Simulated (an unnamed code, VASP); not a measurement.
CdTe in VASP and in the unnamed code

```
Cd Te
1.0
     4.65347   -0.05402    0.50176
    -0.09157    6.43298    1.54184
    -0.50045   -1.09139    4.52388
Cd Te
2 2
Cartesian
  3.7504 1.2388 3.5576
  1.1277 3.9366 6.3397
  4.0235 0.1761 0.9104
  1.4009 2.8740 3.6921
```

Alike in both runs: functional PBE; k mesh 8 × 6 × 8; no spin polarisation.

The unnamed code relaxed the structure, and its values are those at the end. VASP's run is a single point on that final structure, the one shown.

|  | VASP | unnamed code |
| --- | --- | --- |
| version | VASP 6.6.1 | unnamed code |
| potentials or method | VASP PAW PBE potentials, release 64 (Cd, Te) | scalar-relativistic, plane waves, PAW |
| plane-wave cutoff (eV) | 500 | 420 |
| occupations | gaussian, width 0.01 eV | fixed |
| valence electrons in the cell | 36 | 72 |

```tsv
	VASP	unnamed code	unnamed code less VASP
gap on the k mesh at the Fermi level (eV)	0.58	0.58	+0.003
least direct gap on the mesh (eV)	0.58	0.58	+0.003
pressure (GPa)	0.1	0.0	-0.10
```

VASP's potentials hold 36 valence electrons a cell and the unnamed code's 72, so a difference there can come from the potentials and not from the codes. The unnamed code's warnings: structure snapped to symmetry.

Spin-orbit coupling is off throughout.

How long it took:

|  | VASP | unnamed code |
| --- | --- | --- |
| wall time | not given | 193 s |
| run on | 1 core | 1 thread |
| processor | virtual AMD Turin | Arm Neoverse V2 |
| launch command | `mpirun -np 1 vasp_std > vasp.out` | `dft run input.yaml --threads 1 --pin off --max-ram 2560MiB --backend cpu --events-out ev --progress --plain --runs-dir out` |

Each run was timed once on a host shared with other jobs, which can slow it. The unnamed code's time covers its whole relaxation, of 3 steps. The unnamed code was a development build.
